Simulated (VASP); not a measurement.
# CoSi3 (P6/mmm) in VASP: notebook

Runs on CoSi3. Level: PBE. Tasks: single point, relaxation of cell and atoms.

Everything below comes from runs of VASP 6.6.1. Logs are shortened: lines on timing, memory, paths and dates and some standing lists are left out, and cuts for length are marked.

### Step 1. The cell of the first run

Symmetry: P6/mmm, No. 191, hexagonal system. The conventional cell has a = 7.452 Å, b = 7.452 Å, c = 2.603 Å, α = 90.00°, β = 90.00°, γ = 120.00°. Co (site symmetry -6m2) has 6 Si at 2.30 Å and 2 Co at 2.60 Å within 3.0 Å. Si (site symmetry mm2) has 2 Co at 2.30 Å and 4 Si at 2.40 to 2.60 Å within 3.0 Å.

The cell was built from a structure type or drawn by symmetry, and may not be a known phase.

### Step 2. Single point, PBE

File INCAR:

```
ALGO = Normal
EDIFF = 1E-6
ENCUT = 600
GGA = PE
GGA_COMPAT = F
ISIF = 2
ISMEAR = 0
LASPH = T
LCHARG = F
LREAL = F
LWAVE = F
NBANDS = 31
NELM = 120
PREC = Accurate
SIGMA = 0.1
```

File KPOINTS:

```
k-points
0
Gamma
  6 6 14
```

File POSCAR:

```
CoSi3
1.0
    7.4520848960      0.0000000000      0.0000000000
   -3.7260424480      6.4536948311      0.0000000000
    0.0000000000      0.0000000000      2.6026633917
Co Si
2 6
Direct
    0.3333333333      0.6666666667      0.0000000000
    0.6666666667      0.3333333333      0.0000000000
    0.8138728241      0.1861271759      0.5000000000
    0.8138728241      0.6277456483      0.5000000000
    0.3722543517      0.1861271759      0.5000000000
    0.1861271759      0.8138728241      0.5000000000
    0.1861271759      0.3722543517      0.5000000000
    0.6277456483      0.8138728241      0.5000000000
```

Potentials or basis: VASP PAW PBE potentials, release 64 (Co, Si).

Command:

```sh
$ cat potpaw_PBE.64/Co/POTCAR potpaw_PBE.64/Si/POTCAR > POTCAR
$ mpirun -np 1 vasp_std > vasp.out
```

OUTCAR:

```text
EDIFF = 1E-6
   ENCUT = 600
   GGA = PE
   ISIF = 2
   ISMEAR = 0
   LASPH = T
   LREAL = F
   NELM = 120
   PREC = Accurate

 ion  position               nearest neighbor table
   1  0.333  0.667  0.000-   6 2.30   6 2.30   8 2.30   8 2.30   7 2.30   7 2.30
   2  0.667  0.333  0.000-   3 2.30   3 2.30   5 2.30   5 2.30   4 2.30   4 2.30
   3  0.814  0.186  0.500-   2 2.30   2 2.30   7 2.40   8 2.40
   4  0.814  0.628  0.500-   2 2.30   2 2.30   8 2.40   6 2.40
   5  0.372  0.186  0.500-   2 2.30   2 2.30   7 2.40   6 2.40
   6  0.186  0.814  0.500-   1 2.30   1 2.30   4 2.40   5 2.40
   7  0.186  0.372  0.500-   1 2.30   1 2.30   5 2.40   3 2.40
   8  0.628  0.814  0.500-   1 2.30   1 2.30   4 2.40   3 2.40

  LATTYP: Found a hexagonal cell.
 ALAT       =     7.4520848960
 C/A-ratio  =     0.3492530517

  Lattice vectors:

 A1 = (   7.4520848960,   0.0000000000,   0.0000000000)
 A2 = (  -3.7260424480,   6.4536948311,   0.0000000000)
 A3 = (   0.0000000000,   0.0000000000,   2.6026633917)

Analysis of symmetry for initial positions (statically):
=====================================================================
 Subroutine PRICEL returns:
 Original cell was already a primitive cell.

 Routine SETGRP: Setting up the symmetry group for a
 hexagonal supercell.

 Subroutine GETGRP returns: Found 24 space group operations
 (whereof 24 operations were pure point group operations)
 out of a pool of 24 trial point group operations.

The static configuration has the point symmetry D_6h.

Analysis of symmetry for dynamics (positions and initial velocities):
=====================================================================
 Subroutine PRICEL returns:
 Original cell was already a primitive cell.

 Routine SETGRP: Setting up the symmetry group for a
 hexagonal supercell.

 Subroutine GETGRP returns: Found 24 space group operations
 (whereof 24 operations were pure point group operations)
 out of a pool of 24 trial point group operations.

The dynamic configuration has the point symmetry D_6h.

 Subroutine INISYM returns: Found 24 space group operations
 (whereof 24 operations are pure point group operations),
 and found     1 'primitive' translations

----------------------------------------------------------------------------------------

                                     Primitive cell

  volume of cell :     125.1711

  direct lattice vectors                    reciprocal lattice vectors
     7.452084896  0.000000000  0.000000000     0.134190634  0.077474999  0.000000000
    -3.726042448  6.453694831  0.000000000     0.000000000  0.154949998  0.000000000
     0.000000000  0.000000000  2.602663392     0.000000000  0.000000000  0.384221795

  length of vectors
     7.452084896  7.452084896  2.602663392     0.154949998  0.154949998  0.384221795

  position of ions in fractional coordinates (direct lattice)
     0.333333333  0.666666667  0.000000000
     0.666666667  0.333333333  0.000000000
     0.813872824  0.186127176  0.500000000
     0.813872824  0.627745648  0.500000000
     0.372254352  0.186127176  0.500000000
     0.186127176  0.813872824  0.500000000
     0.186127176  0.372254352  0.500000000
     0.627745648  0.813872824  0.500000000

  ion indices of the primitive-cell ions
   primitive index   ion index
                 1           1
                 2           2
                 3           3
                 4           4
                 5           5
                 6           6
                 7           7
                 8           8

----------------------------------------------------------------------------------------

 KPOINTS: k-points

Automatic generation of k-mesh.
 Grid dimensions read from file:
 generate k-points for:    6    6   14

 Generating k-lattice:

  Cartesian coordinates                     Fractional coordinates (reciprocal lattice)
     0.022365106  0.012912500  0.000000000     0.166666667  0.000000000  0.000000000
     0.000000000  0.025825000  0.000000000     0.000000000  0.166666667  0.000000000
     0.000000000  0.000000000  0.027444414     0.000000000  0.000000000  0.071428571

  Length of vectors
     0.025825000  0.025825000  0.027444414

  Shift w.r.t. Gamma in fractional coordinates (k-lattice)
     0.000000000  0.000000000  0.000000000

 Subroutine IBZKPT returns following result:
 ===========================================

 Found     56 irreducible k-points:

 Following reciprocal coordinates:
            Coordinates               Weight
  0.000000  0.000000  0.000000      1.000000
  0.166667 -0.000000  0.000000      6.000000
  0.333333 -0.000000  0.000000      6.000000
  0.500000  0.000000  0.000000      3.000000
  0.166667  0.166667  0.000000      6.000000
  0.333333  0.166667  0.000000     12.000000
[... 16 lines left out ...]
  0.166667 -0.000000  0.214286     12.000000
  0.333333 -0.000000  0.214286     12.000000
 [... further k-points ...]
   k-points           NKPTS =     56   k-points in BZ     NKDIM =     56   number of bands    NBANDS=     31
   number of dos      NEDOS =    301   number of ions     NIONS =      8
   total plane-waves  NPLWV =  86400
   dimension x,y,z NGX =    60 NGY =   60 NGZ =   24
   dimension x,y,z NGXF=   120 NGYF=  120 NGZF=   48
   ions per type =               2   6
   NGX,Y,Z   is equivalent  to a cutoff of  13.39, 13.39, 15.33 a.u.
   NGXF,Y,Z  is equivalent  to a cutoff of  26.77, 26.77, 30.66 a.u.
 SYSTEM =  unknown system
   PREC   = accura    normal or accurate (medium, high low for compatibility)
   ISTART =      0    job   : 0-new  1-cont  2-samecut
   ICHARG =      2    charge: 1-file 2-atom 10-const
   ISPIN  =      1    spin polarized calculation?
   LNONCOLLINEAR =      F non collinear calculations
   LSORBIT =      F    spin-orbit coupling
   LASPH  =      T    aspherical Exc in radial PAW
   ENCUT  =  600.0 eV  44.10 Ry    6.64 a.u.  14.88 14.88  5.20*2*pi/ulx,y,z
   NELM   =    120;   NELMIN=  2; NELMDL= -5     # of ELM steps
   EDIFF  = 0.1E-05   stopping-criterion for ELM
   LREAL  =      F    real-space projection
[... 7 lines left out ...]
   TEBEG  =    0.0;   TEEND  =   0.0 temperature during run
   PSTRESS=    0.0 pullay stress
   NELECT =      42.0000    total number of electrons
   NUPDOWN=      -1.0000    fix difference up-down
   EMIN   =  10.00;   EMAX   =-10.00  energy-range for DOS
   EFERMI =   0.00;   METHOD = LEGACY
   ISMEAR =     0;   SIGMA  =   0.10  broadening in eV -4-tet -1-fermi 0-gaus
   EFERMI_NEDOS =   21; number of points for ismear=-14 and -15
   IALGO  =     38    algorithm
   IMIX   =      4    mixing-type and parameters
     AMIX     =   0.40;   BMIX     =  1.00
     AMIX_MAG =   1.60;   BMIX_MAG =  1.00
  volume/ion in A,a.u.               =      15.65       105.59
  Fermi-wavevector in a.u.,A,eV,Ry     =   1.137601  2.149754 17.607781  1.294135
  Thomas-Fermi vector in A             =   2.274306
   LORBIT       =      0    0 simple, 1 ext, 2 COOP (PROOUT), +10 PAW based schemes
   GGA     = PE    functional components
   LHFCALC =     F    Hartree Fock is set to
   AEXX    =    0.0000 exact exchange contribution
   IVDW    =     0    specifies the selected vdW correction
   LEPSILON=     F    determine dielectric tensor
   LRPA    =     F    only Hartree local field effects (RPA)
 non-spin polarized calculation
 Gauss-broadening in eV      SIGMA  =   0.10
  energy-cutoff  :      600.00
  volume of cell :      125.17
 maximum number of plane-waves:      4198
 NGX is ok and might be reduce to    60
   NGX = 29   NGY = 29   NGZ = 11

 number of electron      42.0000008 magnetization

 Free energy of the ion-electron system (eV)
  ---------------------------------------------------
  ext. energy  EPLUGINS =         0.00000000
  ---------------------------------------------------
  free energy    TOTEN  =       -47.62655615 eV

  energy without entropy =      -47.60402400  energy(sigma->0) =      -47.61529008

 E-fermi :   7.6507     XC(G=0): -10.6716

 val. band max:        7.6467373307   @ k =   0.3333  -0.0000   0.0000
 cond. band min:       7.6519651967   @ k =   0.0000   0.0000   0.2857
 fundamental gap:      0.0052278659
 Fermi energy:         7.6507048791

 k-point     1 :       0.0000    0.0000    0.0000
  band No.  band energies     occupation
      1      -4.5560      2.00000
      2      -2.4746      2.00000
      3      -2.4746      2.00000
      4      -1.1417      2.00000
      5      -0.9729      2.00000
      6      -0.9729      2.00000
[... 23 lines left out ...]
     30      14.9686      0.00000
     31      16.5389      0.00000

 k-point     2 :       0.1667   -0.0000    0.0000
  band No.  band energies     occupation
      1      -4.4684      2.00000
      2      -2.7079      2.00000
      3      -2.5377      2.00000
      4      -1.6317      2.00000
      5      -0.8129      2.00000
      6      -0.2156      2.00000
[... 23 lines left out ...]
     30      15.0531      0.00000
     31      15.6912      0.00000

 k-point     3 :       0.3333   -0.0000    0.0000
  band No.  band energies     occupation
      1      -4.2089      2.00000
      2      -3.2475      2.00000
      3      -2.6424      2.00000
      4      -1.8605      2.00000
      5      -0.4779      2.00000
      6       0.5927      2.00000
[... 23 lines left out ...]
     30      15.3009      0.00000
     31      15.6159      0.00000

 k-point     4 :       0.5000    0.0000    0.0000
  band No.  band energies     occupation
      1      -3.8014      2.00000
      2      -3.7781      2.00000
      3      -2.6874      2.00000
      4      -1.9201      2.00000
      5      -0.2898      2.00000
      6       0.9692      2.00000
[... 635 lines left out ...]
     30      12.3505      0.00000
     31      12.3505      0.00000

 k-point    23 :       0.1667   -0.0000    0.2143
  band No.  band energies     occupation
      1      -3.4957      2.00000
      2      -1.7874      2.00000
      3      -1.6273      2.00000
      4      -0.6628      2.00000
      5       0.0231      2.00000
      6       0.6584      2.00000
[... 23 lines left out ...]
     30      12.3087      0.00000
     31      12.6667      0.00000

 k-point    24 :       0.3333   -0.0000    0.2143
  band No.  band energies     occupation
      1      -3.2425      2.00000
      2      -2.3073      2.00000
      3      -1.7371      2.00000
      4      -0.8838      2.00000
      5       0.3638      2.00000
      6       1.4166      2.00000
[... 23 lines left out ...]
     30      13.1884      0.00000
     31      13.4435      0.00000

 [... further k-points ...]

------------------------ aborting loop because EDIFF is reached ----------------------------------------

  FORCE on cell =-STRESS in cart. coord.  units (eV):
  Direction    XX          YY          ZZ          XY          YZ          ZX
  --------------------------------------------------------------------------------------
  -------------------------------------------------------------------------------------
  Total       -0.1242945     -0.1242945     -0.0659094     -0.0000000      0.0000000      0.0000000
  in kB       -1.5909559     -1.5909559     -0.8436339     -0.0000000      0.0000000      0.0000000
  external PRESSURE =      -1.3418486 kB  Pullay stress =       0.0000000 kB

 VOLUME and BASIS-vectors are now :
 -----------------------------------------------------------------------------
  energy-cutoff  :      600.00
  volume of cell :      125.17
      direct lattice vectors                 reciprocal lattice vectors
     7.452084896  0.000000000  0.000000000     0.134190634  0.077474999  0.000000000
    -3.726042448  6.453694831  0.000000000     0.000000000  0.154949998  0.000000000
     0.000000000  0.000000000  2.602663392     0.000000000  0.000000000  0.384221795

 POSITION                                       TOTAL-FORCE (eV/Angst)
 -----------------------------------------------------------------------------------
     -0.00000      4.30246      0.00000         0.000000      0.000000      0.000000
      3.72604      2.15123      0.00000         0.000000      0.000000      0.000000
      5.37153      1.20121      1.30133         0.003132     -0.001808      0.000000
      3.72604      4.05128      1.30133         0.000000      0.003616     -0.000000
      2.08055      1.20121      1.30133        -0.003132     -0.001808      0.000000
     -1.64549      5.25249      1.30133        -0.003132      0.001808     -0.000000
      0.00000      2.40242      1.30133        -0.000000     -0.003616      0.000000
      1.64549      5.25249      1.30133         0.003132      0.001808     -0.000000
 -----------------------------------------------------------------------------------
    total drift:                                0.000000      0.000000     -0.000000

  FREE ENERGIE OF THE ION-ELECTRON SYSTEM (eV)
  ---------------------------------------------------
  free  energy   TOTEN  =       -47.6265561539 eV

  energy  without entropy=      -47.6040240002  energy(sigma->0) =      -47.61529008
```

It took 2.5 min on 1 thread of Intel Xeon 6975P-C (Granite Rapids), shared host; peak memory 0.41 GiB.

Results:

```
Free energy            : -47.6266 eV
Pressure               : -0.1 GPa
Largest force          : 0.004 eV/Å
Band gap on the k mesh : zero (bands 21 and 22 overlap by 1.83 eV)
```

Forces in eV/Å, atoms in the order of the input:
```
Co   0.000  0.000  0.000
Co   0.000  0.000  0.000
Si   0.003 -0.002  0.000
Si   0.000  0.004  0.000
Si  -0.003 -0.002  0.000
Si  -0.003  0.002  0.000
Si   0.000 -0.004  0.000
Si   0.003  0.002  0.000
```

Levels at points of the mesh, in eV from the Fermi level:
```tsv
k point	band 19	band 20	band 21	band 22	band 23	band 24
(0.00, 0.00, 0.00)	-1.05	-1.05	0.25	0.25	1.61	1.61
(0.50, 0.00, 0.00)	-1.06	-1.05	-1.04	-0.16	2.27	2.27
(0.00, 0.00, 0.50)	-1.26	-0.71	-0.71	-0.44	-0.21	0.76
(0.50, 0.00, 0.50)	-0.86	-0.78	-0.41	-0.19	0.40	0.54
```

Caveat: the run has no spin polarisation.

[end of part 1 of 2]
